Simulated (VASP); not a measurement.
A run of VASP 6.6.1:

File INCAR:

```
SYSTEM = SiB4
PREC = Accurate ; ENCUT = 500
EDIFF = 1E-7 ; ISMEAR = 0
SIGMA = 0.1 ; LREAL = .FALSE.
LASPH = .TRUE. ; NELM = 120
ALGO = Normal ; ISIF = 3
LWAVE = .FALSE. ; LCHARG = .FALSE.
GGA = PE ; IBRION = 2
NSW = 90 ; EDIFFG = -0.04
GGA_COMPAT = .FALSE. ; NELMIN = 4
```

KPOINTS

```
regular mesh
0
G
  6 6 6
  0 0 0
```

POSCAR

```
SiB4
1.0
   -2.4563419800      2.4563419800      2.4563419800
    2.4563419800     -2.4563419800      2.4563419800
    2.4563419800      2.4563419800     -2.4563419800
Si B
1 4
Direct
    0.0000000000      0.0000000000      0.0000000000
    0.3440000100      0.3440000100      0.3440000100
    0.6559999900      0.0000000000      0.0000000000
    0.0000000000      0.0000000000      0.6559999900
    0.0000000000      0.6559999900      0.0000000000
```

Potentials or basis: VASP PAW PBE potentials, release 64 (Si, B).

Run with:

```sh
$ cat potpaw_PBE.64/Si/POTCAR potpaw_PBE.64/B/POTCAR > POTCAR
$ mpirun -np 1 vasp_std > vasp.out
```

Hardware: 1 thread of Intel Xeon 8481C, with other jobs on the host.

Q: How long does it take, and how much memory?

A: Run time: 4.3 min on 1 thread of Intel Xeon 8481C, with other jobs on the host, peak memory 0.18 GiB. Counts: scf iterations 173, k points 16, ion steps 19.
